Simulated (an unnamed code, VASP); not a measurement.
## One calculation of InSe, two programs

The input INCAR:

```
SYSTEM = InSe
PREC     = Accurate       ! precision mode
ENCUT    = 520            ! plane-wave cutoff, eV
EDIFF    = 1E-7           ! SCF threshold, eV
ISMEAR   = 0              ! smearing method
SIGMA    = 0.05           ! smearing width, eV
LREAL    = .False.        ! projectors in reciprocal space
LASPH    = .True.         ! aspherical terms in the spheres
NELM     = 100            ! most SCF steps
ALGO     = Normal         ! electronic algorithm
ISIF     = 2              ! what is computed and relaxed
LWAVE    = .False.        ! write WAVECAR
LCHARG   = .False.        ! write CHGCAR
LDIPOL   = .True.       
IDIPOL   = 3            
DIPOL    = 0.5 0.5 0.412
GGA      = PE             ! functional
IVDW     = 12             ! dispersion correction
NBANDS   = 48             ! bands
```

The input KPOINTS:

```
Automatic mesh
0
Gamma
  9 9 1
  0 0 0
```

Contents of POSCAR:

```
InSe
1.0
    4.0266104108      0.0000000000      0.0000000000
   -2.0133052054      3.4871469069      0.0000000000
    0.0000000000      0.0000000000     28.2707105452
Se In
4 4
Direct
    0.0000000000      0.0000000000      0.1591753413
    0.0000000000      0.0000000000      0.3496677332
    0.8888888889      0.2222222222      0.4738244994
    0.8888888889      0.2222222222      0.6643168913
    0.6666666667      0.3333333333      0.2049979888
    0.6666666667      0.3333333333      0.3038451603
    0.2222222222     -0.1111111111      0.5196471469
    0.2222222222     -0.1111111111      0.6184943184
```

Input for the unnamed code:

```yaml
crystal:
  lattice:
    - [4.026610364, 0.0, 0.0]
    - [-2.013305182, 3.4871468663, 0.0]
    - [0.0, 0.0, 28.2707108021]
  atoms:
    - { symbol: Se, position: [0.0, 0.0, 0.1591753399] }
    - { symbol: In, position: [0.6666666667, 0.3333333333, 0.2049979895] }
    - { symbol: In, position: [0.6666666667, 0.3333333333, 0.3038451603] }
    - { symbol: Se, position: [0.0, 0.0, 0.3496677346] }
    - { symbol: Se, position: [0.8888888889, 0.2222222222, 0.4738244997] }
    - { symbol: In, position: [0.2222222222, -0.1111111111, 0.5196471493] }
    - { symbol: In, position: [0.2222222222, -0.1111111111, 0.6184943201] }
    - { symbol: Se, position: [0.8888888889, 0.2222222222, 0.6643168944] }
basis:
  ecutwfc: 420
kpoints:
  mp_grid: { grid: [9, 9, 1] }
hamiltonian:
  xc: pbe
  pseudopotentials: { kind: paw, paw: { folder: soft_1 } }
  dispersion: d3bj
scf:
  occupations: { method: gaussian, width: 0.05 }
output:
  forces: true
  eigenvalues: true
efield:
  axis: 3
  dipole_correction: true
  ramp_width: 0.04
```

Alike in both runs: task single point; functional PBE; dispersion D3(BJ); k mesh 9 × 9 × 1; occupations gaussian, width 0.05 eV; no spin polarisation.

```csv
,VASP,unnamed code
version,VASP 6.6.1,unnamed code
potentials or method,"VASP PAW PBE potentials, release 64 (Se, In_d)","scalar-relativistic, plane waves, PAW"
plane-wave cutoff (eV),520,420
valence electrons in the cell,76,116
```

|  | VASP | unnamed code | unnamed code less VASP |
| --- | --- | --- | --- |
| gap on the k mesh at the Fermi level (eV) | 1.17 | 1.18 | +0.010 |
| least direct gap on the mesh (eV) | 1.21 | 1.22 | +0.009 |
| rms of the force components (eV/Å) | 0.015 | 0.014 | -0.0016 |

VASP's potentials hold 76 valence electrons a cell and the unnamed code's 116, so a difference there can come from the potentials and not from the codes.

Cost of the runs:

|  | unnamed code | VASP |
| --- | --- | --- |
| wall time | 44 s | not given |
| run on | 4 threads | 1 core |
| processor | Arm Neoverse V1 | virtual AMD Turin |
| launch command | `dft run input.yaml --threads 4 --pin off --max-ram 12288MiB --backend cpu --events-out ev --progress --plain --runs-dir out` | `mpirun -np 1 vasp_std > vasp.out` |

Each run was timed once on a host shared with other jobs, which can slow it. A time includes anything else that the run computed. The unnamed code was a development build.
